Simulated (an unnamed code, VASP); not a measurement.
InSb3 in VASP and in the unnamed code

File INCAR:

```
PREC = Accurate
ENCUT = 520
EDIFF = 1E-6
ISMEAR = 0
SIGMA = 0.15
LREAL = False
LASPH = True
NELM = 60
ALGO = Normal
ISIF = 2
LWAVE = False
LCHARG = False
GGA = PE
NBANDS = 22
```

File KPOINTS:

```
Automatic mesh
0
Gamma
  10 10 10
```

File POSCAR:

```
InSb3
1.0
    4.4063244213      0.0000000000      0.0000000000
    0.0000000000      4.4063244213      0.0000000000
    0.0000000000      0.0000000000      5.2858267757
In Sb
1 3
Direct
    0.0000000000      0.0000000000      0.0000000000
    0.5000000000      0.0000000000      0.5000000000
    0.0000000000      0.5000000000      0.5000000000
    0.5000000000      0.5000000000      0.0000000000
```

Input for the unnamed code:

```yaml
crystal:
  lattice:
    - [4.4063244213, 0.0, 0.0]
    - [0.0, 4.4063244213, 0.0]
    - [0.0, 0.0, 5.2858267757]
  atoms:
    - { symbol: In, position: [0.0, 0.0, 0.0] }
    - { symbol: Sb, position: [0.5, 0.0, 0.5] }
    - { symbol: Sb, position: [0.0, 0.5, 0.5] }
    - { symbol: Sb, position: [0.5, 0.5, 0.0] }
basis:
  ecutwfc: 420
kpoints:
  mp_grid: { grid: [10, 10, 10] }
hamiltonian:
  xc: pbe
  pseudopotentials: { kind: paw, paw: { folder: soft_1 } }
scf:
  occupations: { method: gaussian, width: 0.15 }
output:
  forces: true
  stress: true
  eigenvalues: true
```

Alike in both runs: task single point; functional PBE; k mesh 10 × 10 × 10; occupations gaussian, width 0.15 eV; no spin polarisation.

|  | VASP | unnamed code |
| --- | --- | --- |
| version | VASP 6.6.1 | unnamed code |
| potentials or method | VASP PAW PBE potentials, release 64 (In_d, Sb) | scalar-relativistic, plane waves, PAW |
| plane-wave cutoff (eV) | 520 | 420 |
| valence electrons in the cell | 28 | 58 |

```csv
,VASP,unnamed code,unnamed code less VASP
gap on the k mesh at the Fermi level (eV),none,none,-
pressure (GPa),5.4,5.4,+0.06
"traceless stress, the component that is largest in VASP (GPa)",-0.98,-0.96,+0.023
```

A gap of «none» marks a metal or a gap that the smearing closes. VASP's potentials hold 28 valence electrons a cell and the unnamed code's 58, so a difference there can come from the potentials and not from the codes.

Spin-orbit coupling is off throughout.

Run times:

- unnamed code: 21 s of wall time on 2 threads of an Arm Neoverse N1, started by `dft run input.yaml --threads 2 --pin off --max-ram 4096MiB --backend cpu --events-out ev --progress --plain --runs-dir out`.

Each run was timed once on a shared host, so it is rough. A time includes anything else that the run computed. The unnamed code was a development build. These times show the scale of the cost.
